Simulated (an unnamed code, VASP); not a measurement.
**Two plane-wave programs on ZrHSe2**

```
CELL_PARAMETERS angstrom
3.75452 0.00000 0.00000
-1.87726 3.25151 0.00000
0.00000 0.00000 20.18766
ATOMIC_POSITIONS crystal
Se 0.66667 0.33333 0.19814
Se 0.33333 0.66667 0.35604
Zr 0.00000 0.00000 0.27709
H 0.83333 0.66667 0.43877
```

Alike in both runs: task single point; functional PBE; dispersion D3(BJ); k mesh 9 × 9 × 1; occupations gaussian, width 0.05 eV; collinear spin.

|  | VASP | unnamed code |
| --- | --- | --- |
| version | VASP 6.6.1 | unnamed code |
| potentials or method | VASP PAW PBE potentials, release 64 (Se, Zr_sv, H) | scalar-relativistic, plane waves, PAW |
| plane-wave cutoff (eV) | 400 | 420 |
| valence electrons in the cell | 25 | 45 |

The unnamed code gave:

| Quantity | Value |
| --- | --- |
| gap on the k mesh at the Fermi level (eV) | 0.26 |
| least direct gap on the mesh (eV) | 0.66 |
| rms of the force components (eV/Å) | 0.105 |
| net moment per atom (μB) | 0.25 |
| size of the moment on the site where the two differ most (μB) | 0.66 |

Problem. What did VASP give for the same quantities?

Solution. gap on the k mesh at the Fermi level (eV): 0.25; least direct gap on the mesh (eV): 0.65; rms of the force components (eV/Å): 0.109; net moment per atom (μB): 0.25; size of the moment on the site where the two differ most (μB): 0.33.

Site moments also hang on the region over which each program counts them. VASP's potentials hold 25 valence electrons a cell and the unnamed code's 45, so a difference there can come from the potentials and not from the codes. The unnamed code's warnings: stability check not made.

How long it took:

|  | VASP | unnamed code |
| --- | --- | --- |
| wall time | not given | 54 s |
| run on | 1 core | 1 thread |
| processor | virtual AMD Turin | Intel Xeon Platinum 8175M (Skylake/Cascade Lake) |
| launch command | `mpirun -np 1 vasp_std > vasp.out` | `dft run input.yaml --threads 1 --pin off --max-ram 3072MiB --backend cpu --events-out ev --progress --plain --runs-dir out` |

Each run was timed once on a shared host, so it is rough. A time includes anything else that the run computed. The unnamed code was a development build.
